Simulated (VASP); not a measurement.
# SrNiF6 (R-3m) in VASP: single point with LDA+U

Aim: the single point of SrNiF6 with LDA+U.

All numbers are computed with VASP 6.6.1; they aren't measurements. Logs are shortened: lines on timing, memory, paths and dates and some standing lists are left out, and cuts for length are marked.

**1. The cell of the first run**

Symmetry: R-3m, No. 166, trigonal system. Conventional cell: a = 7.074 Å, b = 7.074 Å, c = 6.656 Å, α = 90.00°, β = 90.00°, γ = 120.00°. Sr (site symmetry -3m) has 12 F at 2.61 to 2.72 Å and 2 Ni at 3.33 Å within 3.4 Å. Within 2.4 Å of Ni (site symmetry -3m) lie 6 F at 1.80 Å. F (site symmetry m) has 1 Ni at 1.80 Å within 2.4 Å.

**2. Single point, LDA+U, collinear spin, zero start**

File INCAR:

```
SYSTEM = SrNiF6
PREC     = Accurate       ! precision mode
ENCUT    = 700            ! plane-wave cutoff, eV
EDIFF    = 1E-6           ! SCF threshold, eV
ISMEAR   = 0              ! smearing method
SIGMA    = 0.05           ! smearing width, eV
LREAL    = .False.        ! projectors in reciprocal space
LASPH    = .True.         ! aspherical terms in the spheres
NELM     = 200            ! most SCF steps
ALGO     = Normal         ! electronic algorithm
ISIF     = 2              ! what is computed and relaxed
LWAVE    = .False.        ! write WAVECAR
LCHARG   = .False.        ! write CHGCAR
ISPIN    = 2              ! spin polarisation
MAGMOM   = 0 0 0 0 0 0 0 0 ! initial moments
LORBIT   = 11             ! projections on sites
LMAXMIX  = 4              ! l up to which the mixer works
LDAU     = .True.         ! DFT+U
LDAUTYPE = 1            
LDAUL    = -1 2 -1        ! shell
LDAUU    = 0 2 0          ! U, eV
LDAUJ    = 0 0.7 0      
LDAUPRINT= 1            
NBANDS   = 49             ! bands
GGA_COMPAT= .False.
```

File KPOINTS:

```
regular mesh
0
Gamma
  4 4 4
  0 0 0
```

File POSCAR:

```
SrNiF6
1.0
    3.5370014100      2.0420887200      2.2186700300
   -3.5370014100      2.0420887200      2.2186700300
    0.0000000000     -4.0841774300      2.2186700300
Sr Ni F
1 1 6
Direct
    0.5000000000      0.5000000000      0.5000000000
    0.0000000000      0.0000000000      0.0000000000
    0.2760000000      0.9160000000      0.2760000000
    0.2760000000      0.2760000000      0.9160000000
    0.9160000000      0.2760000000      0.2760000000
    0.7240000000      0.0840000000      0.7240000000
    0.0840000000      0.7240000000      0.7240000000
    0.7240000000      0.7240000000      0.0840000000
```

Potentials or basis: VASP PAW LDA potentials, release 64 (Sr_sv, Ni_sv_GW, F).

On the command line:

```sh
> cat potpaw_LDA.64/Sr_sv/POTCAR potpaw_LDA.64/Ni_sv_GW/POTCAR potpaw_LDA.64/F/POTCAR > POTCAR
> mpirun -np 1 vasp_std > vasp.out
```

OUTCAR:

```text
SYSTEM = SrNiF6
   PREC = Accurate
   ENCUT = 700
   EDIFF = 1E-6
   ISMEAR = 0
   LREAL = .False.
   LASPH = .True.
   NELM = 200
   ISIF = 2
   ISPIN = 2
   LORBIT = 11

 ion  position               nearest neighbor table
   1  0.500  0.500  0.500-   3 2.61   5 2.61   6 2.61   7 2.61   4 2.61   8 2.61   8 2.72   4 2.72
                             7 2.72   6 2.72   3 2.72   5 2.72   2 3.33   2 3.33
   2  0.000  0.000  0.000-   3 1.80   5 1.80   6 1.80   7 1.80   4 1.80   8 1.80   1 3.33   1 3.33

   3  0.276  0.916  0.276-   2 1.80   1 2.61   1 2.72
   4  0.276  0.276  0.916-   2 1.80   1 2.61   1 2.72
   5  0.916  0.276  0.276-   2 1.80   1 2.61   1 2.72
   6  0.724  0.084  0.724-   2 1.80   1 2.61   1 2.72
   7  0.084  0.724  0.724-   2 1.80   1 2.61   1 2.72
   8  0.724  0.724  0.084-   2 1.80   1 2.61   1 2.72

  LATTYP: Found a trigonal (rhomboedric) cell.
 ALAT       =     4.6479029698
 COS(alpha) =    -0.1582074533

  Lattice vectors:

 A1 = (   3.5370014100,   2.0420887200,   2.2186700300)
 A2 = (  -3.5370014100,   2.0420887200,   2.2186700300)
 A3 = (   0.0000000000,  -4.0841774300,   2.2186700300)

Analysis of symmetry for initial positions (statically):
=====================================================================
 Subroutine PRICEL returns:
 Original cell was already a primitive cell.

 Routine SETGRP: Setting up the symmetry group for a
 trigonal (rhombohedral) supercell.

 Subroutine GETGRP returns: Found 12 space group operations
 (whereof 12 operations were pure point group operations)
 out of a pool of 12 trial point group operations.

The static configuration has the point symmetry D_3d.

Analysis of symmetry for dynamics (positions and initial velocities):
=====================================================================
 Subroutine PRICEL returns:
 Original cell was already a primitive cell.

 Routine SETGRP: Setting up the symmetry group for a
 trigonal (rhombohedral) supercell.

 Subroutine GETGRP returns: Found 12 space group operations
 (whereof 12 operations were pure point group operations)
 out of a pool of 12 trial point group operations.

The dynamic configuration has the point symmetry D_3d.

Analysis of structural, dynamic, and magnetic symmetry:
=====================================================================
 Subroutine PRICEL returns:
 Original cell was already a primitive cell.

 Routine SETGRP: Setting up the symmetry group for a
 trigonal (rhombohedral) supercell.

 Subroutine GETGRP returns: Found 12 space group operations
 (whereof 12 operations were pure point group operations)
 out of a pool of 12 trial point group operations.

The overall configuration has the point symmetry D_3d.

 Subroutine INISYM returns: Found 12 space group operations
 (whereof 12 operations are pure point group operations),
 and found     1 'primitive' translations

----------------------------------------------------------------------------------------

                                     Primitive cell

  volume of cell :      96.1510

  direct lattice vectors                    reciprocal lattice vectors
     3.537001410  2.042088720  2.218670030     0.141362680  0.081615782  0.150240157
    -3.537001410  2.042088720  2.218670030    -0.141362680  0.081615782  0.150240157
     0.000000000 -4.084177430  2.218670030     0.000000000 -0.163231563  0.150240157

  length of vectors
     4.647902970  4.647902970  4.647902966     0.221848254  0.221848254  0.221848254

  position of ions in fractional coordinates (direct lattice)
     0.500000000  0.500000000  0.500000000
[... 108 lines left out ...]
   LHFCALC =     F    Hartree Fock is set to
   AEXX    =    0.0000 exact exchange contribution
   IVDW    =     0    specifies the selected vdW correction
   LEPSILON=     F    determine dielectric tensor
   LRPA    =     F    only Hartree local field effects (RPA)
 spin polarized calculation
 Gauss-broadening in eV      SIGMA  =   0.05
  energy-cutoff  :      700.00
  volume of cell :       96.15
 maximum number of plane-waves:      4066
   NGX = 21   NGY = 21   NGZ = 21

 number of electron      70.0000011 magnetization      -0.0000007

atom =   2  type =  2  l = 2

 onsite density matrix

spin component  1

  0.7857  0.0000 -0.0000  0.2312  0.0000
  0.0000  0.6315  0.0000  0.0000  0.2312
 -0.0000  0.0000  0.9502 -0.0000  0.0000
  0.2312  0.0000 -0.0000  0.6315 -0.0000
  0.0000  0.2312  0.0000 -0.0000  0.7857

spin component  2

  0.7857  0.0000 -0.0000  0.2312  0.0000
  0.0000  0.6315  0.0000  0.0000  0.2312
 -0.0000  0.0000  0.9502 -0.0000  0.0000
  0.2312  0.0000 -0.0000  0.6315 -0.0000
  0.0000  0.2312  0.0000 -0.0000  0.7857

 occupancies and eigenvectors

  o =  0.4649  v =  0.0000  0.0000  0.0000  0.0000  0.0000 -0.5846  0.0000 -0.0000  0.8113 -0.0000      0.0000  0.0000  0.0000  0.0000  0.0000  0.0000  0.0000  0.0000  0.0000  0.0000
  o =  0.4649  v =  0.0000  0.0000  0.0000  0.0000  0.0000 -0.0000 -0.8113  0.0000  0.0000  0.5846      0.0000  0.0000  0.0000  0.0000  0.0000  0.0000  0.0000  0.0000  0.0000  0.0000
  o =  0.4649  v = -0.5846  0.0000 -0.0000  0.8113  0.0000  0.0000  0.0000  0.0000  0.0000  0.0000      0.0000  0.0000  0.0000  0.0000  0.0000  0.0000  0.0000  0.0000  0.0000  0.0000
  o =  0.4649  v =  0.0000 -0.8113  0.0000  0.0000  0.5846  0.0000  0.0000  0.0000  0.0000  0.0000      0.0000  0.0000  0.0000  0.0000  0.0000  0.0000  0.0000  0.0000  0.0000  0.0000
  o =  0.9502  v =  0.0000  0.0000 -1.0000  0.0000  0.0000  0.0000  0.0000  0.0000  0.0000  0.0000      0.0000  0.0000  0.0000  0.0000  0.0000  0.0000  0.0000  0.0000  0.0000  0.0000
  o =  0.9502  v =  0.0000  0.0000  0.0000  0.0000  0.0000  0.0000 -0.0000  1.0000  0.0000 -0.0000      0.0000  0.0000  0.0000  0.0000  0.0000  0.0000  0.0000  0.0000  0.0000  0.0000
  o =  0.9523  v =  0.0000  0.5846  0.0000  0.0000  0.8113  0.0000  0.0000  0.0000  0.0000  0.0000      0.0000  0.0000  0.0000  0.0000  0.0000  0.0000  0.0000  0.0000  0.0000  0.0000
  o =  0.9523  v = -0.8113  0.0000  0.0000 -0.5846 -0.0000  0.0000  0.0000  0.0000  0.0000  0.0000      0.0000  0.0000  0.0000  0.0000  0.0000  0.0000  0.0000  0.0000  0.0000  0.0000
  o =  0.9523  v =  0.0000  0.0000  0.0000  0.0000  0.0000  0.0000  0.5846  0.0000  0.0000  0.8113      0.0000  0.0000  0.0000  0.0000  0.0000  0.0000  0.0000  0.0000  0.0000  0.0000
  o =  0.9523  v =  0.0000  0.0000  0.0000  0.0000  0.0000  0.8113 -0.0000 -0.0000  0.5846 -0.0000      0.0000  0.0000  0.0000  0.0000  0.0000  0.0000  0.0000  0.0000  0.0000  0.0000

 number of electron      70.0000011 magnetization       0.0000000

 Free energy of the ion-electron system (eV)
  ---------------------------------------------------
  ext. energy  EPLUGINS =         0.00000000
  ---------------------------------------------------
  free energy    TOTEN  =       -42.06990446 eV

  energy without entropy =      -42.06990446  energy(sigma->0) =      -42.06990446

 E-fermi :  -0.5387     XC(G=0): -10.9275

 val. band max:       -1.0320806637   @ k =   0.5000   0.5000   0.0000
 cond. band min:       0.2722595416   @ k =   0.0000   0.0000   0.0000
 fundamental gap:      1.3043402053
 Fermi energy:        -0.5387142741

 spin component 1

 k-point     1 :       0.0000    0.0000    0.0000
  band No.  band energies     occupation
      1    -104.1195      1.00000
      2     -65.0700      1.00000
      3     -65.0595      1.00000
      4     -65.0595      1.00000
      5     -32.0278      1.00000
      6     -22.3399      1.00000
[... 639 lines left out ...]
     46      12.6390      0.00000
     47      13.9657      0.00000
 Fermi energy:        -0.5387142741

 spin component 2

 k-point     1 :       0.0000    0.0000    0.0000
  band No.  band energies     occupation
      1    -104.1196      1.00000
      2     -65.0700      1.00000
      3     -65.0595      1.00000
      4     -65.0595      1.00000
      5     -32.0279      1.00000
      6     -22.3399      1.00000
[... 639 lines left out ...]
     46      12.6390      0.00000
     47      13.9657      0.00000
 [bands above 47 left out]

------------------------ aborting loop because EDIFF is reached ----------------------------------------

  FORCE on cell =-STRESS in cart. coord.  units (eV):
  Direction    XX          YY          ZZ          XY          YZ          ZX
  --------------------------------------------------------------------------------------
  -------------------------------------------------------------------------------------
  Total       -5.1608749     -5.1608749     -3.7378896      0.0000000     -0.0000000     -0.0000000
  in kB      -85.9963672    -85.9963673    -62.2849681      0.0000000     -0.0000001     -0.0000000
  external PRESSURE =     -78.0925675 kB  Pullay stress =       0.0000000 kB

 VOLUME and BASIS-vectors are now :
 -----------------------------------------------------------------------------
  energy-cutoff  :      700.00
  volume of cell :       96.15
      direct lattice vectors                 reciprocal lattice vectors
     3.537001410  2.042088720  2.218670030     0.141362680  0.081615782  0.150240157
    -3.537001410  2.042088720  2.218670030    -0.141362680  0.081615782  0.150240157
     0.000000000 -4.084177430  2.218670030     0.000000000 -0.163231563  0.150240157

 POSITION                                       TOTAL-FORCE (eV/Angst)
 -----------------------------------------------------------------------------------
      0.00000      0.00000      3.32801         0.000000      0.000000     -0.000000
      0.00000      0.00000      0.00000         0.000000      0.000000     -0.000000
     -2.26368      1.30694      3.25701        -0.681584      0.393513     -0.034587
      0.00000     -2.61387      3.25701         0.000000     -0.787025     -0.034587
      2.26368      1.30694      3.25701         0.681584      0.393513     -0.034587
      2.26368     -1.30694      3.39900         0.681584     -0.393513      0.034587
     -2.26368     -1.30694      3.39900        -0.681584     -0.393513      0.034587
      0.00000      2.61387      3.39900         0.000000      0.787025      0.034587
 -----------------------------------------------------------------------------------
    total drift:                               -0.000000      0.000000     -0.000000

  FREE ENERGIE OF THE ION-ELECTRON SYSTEM (eV)
  ---------------------------------------------------
  free  energy   TOTEN  =       -42.0699044644 eV

  energy  without entropy=      -42.0699044644  energy(sigma->0) =      -42.06990446

 total charge

# of ion       s       p       d       f       tot
--------------------------------------------------
    1        1.986   5.766   0.129   0.000   7.882
    2        2.218   6.456   7.539   0.035  16.248
    3        1.729   4.299   0.000   0.000   6.027
    4        1.729   4.299   0.000   0.000   6.027
    5        1.729   4.299   0.000   0.000   6.027
    6        1.729   4.299   0.000   0.000   6.027
    7        1.729   4.299   0.000   0.000   6.027
    8        1.729   4.299   0.000   0.000   6.027
--------------------------------------------------
tot         14.577  38.014   7.668   0.035  60.295

 magnetization (x)

# of ion       s       p       d       f       tot
--------------------------------------------------
    1       -0.000  -0.000   0.000   0.000  -0.000
    2       -0.000   0.000   0.000   0.000   0.000
    3       -0.000  -0.000   0.000   0.000  -0.000
    4       -0.000  -0.000   0.000   0.000  -0.000
    5       -0.000  -0.000   0.000   0.000  -0.000
    6       -0.000  -0.000   0.000   0.000  -0.000
    7       -0.000  -0.000   0.000   0.000  -0.000
    8       -0.000  -0.000   0.000   0.000  -0.000
--------------------------------------------------
tot         -0.000  -0.000   0.000   0.000  -0.000
```

It took 3.6 min on 1 thread of Intel Xeon Platinum 8488C (Sapphire Rapids), shared host; peak memory 0.32 GiB.

Results:

- Free energy: -42.0699 eV
- Pressure: -7.8 GPa
- Largest force: 0.788 eV/Å
- Band gap on the k mesh: 1.30 eV
- Net moment: 0.00 μB per cell
- Valence electrons inside the program's atomic spheres: Sr 7.88; Ni 16.25; F 6.03

Forces in eV/Å, atoms in the order of the input:
```
Sr   0.000  0.000  0.000
Ni   0.000  0.000  0.000
F   -0.682  0.394 -0.035
F    0.000 -0.787 -0.035
F    0.682  0.394 -0.035
F    0.682 -0.394  0.035
F   -0.682 -0.394  0.035
F    0.000  0.787  0.035
```

Stress tensor (GPa, compression positive):
```
-8.60  0.00  0.00
 0.00 -8.60  0.00
 0.00  0.00 -6.23
```

Eigenvalues of the final occupation matrices:
| site | spin | trace | eigenvalues |
| --- | --- | --- | --- |
| site 2 d | 1 | 3.78 | 0.46 0.46 0.95 0.95 0.95 |
| site 2 d | 2 | 3.78 | 0.46 0.46 0.95 0.95 0.95 |

Caveat: the cell stands under tension; no moment was typed at the start, so none could form. A k mesh can miss the band edges.
